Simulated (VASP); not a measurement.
TeO: relaxation of cell and atoms with PBE

TeO:

```
CELL_PARAMETERS angstrom
3.62000 0.00000 0.00000
0.00000 3.62000 0.00000
0.00000 0.00000 6.35000
ATOMIC_POSITIONS crystal
Te 0.50000 0.00000 0.50000
Te 0.00000 0.50000 0.00000
O 0.00000 0.00000 0.75000
O 0.00000 0.00000 0.25000
```

```json
{"Program": "VASP 6.6.1", "Task": "relaxation of cell and atoms", "Functional": "PBE", "Potentials or basis": "VASP PAW PBE potentials, release 64 (Te, O)", "Cutoff": "600 eV", "k mesh": "5 × 5 × 3", "Occupations": "gaussian, width 0.2 eV", "Spin": "no spin polarisation", "Dipole correction": "no", "Further INCAR settings": "ALGO = Normal; EDIFF = 1e-07; IBRION = 2; EDIFFG = -0.08; NSW = 36; ISIF = 3"}
```

| Property | Result |
| --- | --- |
| Relaxed volume | 19.12 Å³/atom |
| Relaxed cell | a = 3.647 Å, b = 3.647 Å, c = 5.749 Å, α = 90.00°, β = 90.00°, γ = 90.00° |
| Space group after relaxing (to 0.1 Å) | P4_2/mmc (No. 131) |
| Energy gained by relaxing | 53.9 meV/atom |
| Ionic steps | 11 |
| Pressure after relaxing | 0.0 GPa |
| Band gap on the k mesh | zero (bands 12 and 13 overlap by 0.59 eV) |

The path:
| step | energy change (eV) | largest force (eV/Å) | pressure (GPa) | volume (Å³) |
| --- | --- | --- | --- | --- |
| 1 | 0.0000 | 0.0000 | -6.70 | 83.21 |
| 2 | -0.1365 | 0.0000 | 4.71 | 73.15 |
| 3 | -0.1761 | 0.0000 | 0.42 | 76.13 |
| 4 | -0.1883 | 0.0000 | 0.27 | 76.33 |
| 5 | -0.2073 | 0.0000 | -0.29 | 76.75 |
| 6 | -0.1843 | 0.0000 | -1.13 | 77.38 |
| 7 | -0.2130 | 0.0000 | -0.57 | 76.92 |
| 8 | -0.2140 | 0.0000 | -0.75 | 77.07 |
| 9 | -0.2143 | 0.0000 | -0.70 | 77.01 |
| 10 | -0.2117 | 0.0000 | 1.12 | 75.54 |
| 11 | -0.2157 | 0.0000 | -0.01 | 76.46 |

Final structure:
```
CELL_PARAMETERS angstrom
3.64692 0.00000 0.00000
0.00000 3.64692 0.00000
0.00000 0.00000 5.74888
ATOMIC_POSITIONS crystal
Te 0.50000 0.00000 0.50000
Te 0.00000 0.50000 0.00000
O 0.00000 0.00000 0.75000
O 0.00000 0.00000 0.25000
```

Levels at points of the mesh, in eV from the Fermi level:
```csv
k point,band 8,band 9,band 10,band 11,band 12,band 13,band 14,band 15,band 16
"(0.00, 0.00, 0.00)",-4.20,-4.20,-3.25,-2.18,0.33,0.33,1.41,2.92,2.92
```

Run time: 4.4 min on 1 thread of Intel Xeon 8481C (shared host), peak memory 0.23 GiB.

Caveat: spin-orbit coupling is left out, which moves the levels of the heavy elements.
